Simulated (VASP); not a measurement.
A run of VASP 6.6.1 is set up as follows.

The input INCAR:

```
PREC     = Accurate       # precision mode
ENCUT    = 400            # plane-wave cutoff, eV
EDIFF    = 1E-6           # SCF threshold, eV
ISMEAR   = 0              # smearing method
SIGMA    = 0.05           # smearing width, eV
LREAL    = F              # projectors in reciprocal space
LASPH    = T              # aspherical terms in the spheres
NELM     = 120            # most SCF steps
ALGO     = Normal         # electronic algorithm
ISIF     = 2              # what is computed and relaxed
LWAVE    = F              # write WAVECAR
LCHARG   = T              # write CHGCAR
GGA      = PE             # functional
LELF     = T              # ELF
LVHAR    = T            
NBANDS   = 71             # bands
GGA_COMPAT= F
```

The input KPOINTS:

```
regular mesh
0
Gamma
  2 2 2
```

Contents of POSCAR:

```
Sn5S8
1.0
   -3.6050000000     -6.2440430000      0.0000000000
    5.4075000000     -3.1220220000      0.0000000000
    0.0000000000      0.0000000000      5.4600000000
Sn S
5 8
Direct
    0.7135935282      0.5895660970      0.0180344322
    0.4926016267      0.0552806037      0.0863153846
    0.2563288246      0.5235638304      0.1816188645
    0.0777719349     -0.1602132547     -0.1945168498
    0.9645065702      0.3131452955     -0.1846155678
    0.4291997490      0.7101091253      0.7978316850
    0.5473619761      0.3806191260      0.3498177656
    0.2952536396      0.2183791717      0.7514496337
    0.2296454586      0.8975689095      0.3353120879
   -0.0933681284      0.5928944794      0.4983804029
    0.0341748941      0.2244370769      0.2827597070
    0.7229431735      0.0512397856      0.7299173993
    0.7688743714      0.8962548514      0.2848664835
```

Potentials or basis: VASP PAW PBE potentials, release 64 (Sn_d, S).

Run with:

```sh
$ cat potpaw_PBE.64/Sn_d/POTCAR potpaw_PBE.64/S/POTCAR > POTCAR
$ mpirun -np 1 vasp_std > vasp.out
```

(1) Estimate the band gap on the k mesh.

(2) Estimate the pressure.

(3) Estimate the largest force.

Answers

(1) zero (band 59 reaches 8.58 eV, above the bottom of band 60 at 8.47 eV).

(2) 17.7 GPa.

(3) 0.240 eV/Å.

Caveat: the k points lie up to 0.58 Å⁻¹ apart; spin-orbit coupling is left out, which moves the levels of the heavy elements.

Timing: the PBE single point behind this (13 atoms in its input) needed 3.4 min on one MPI rank of AMD EPYC 7R13. The host was shared, so the time is rough.
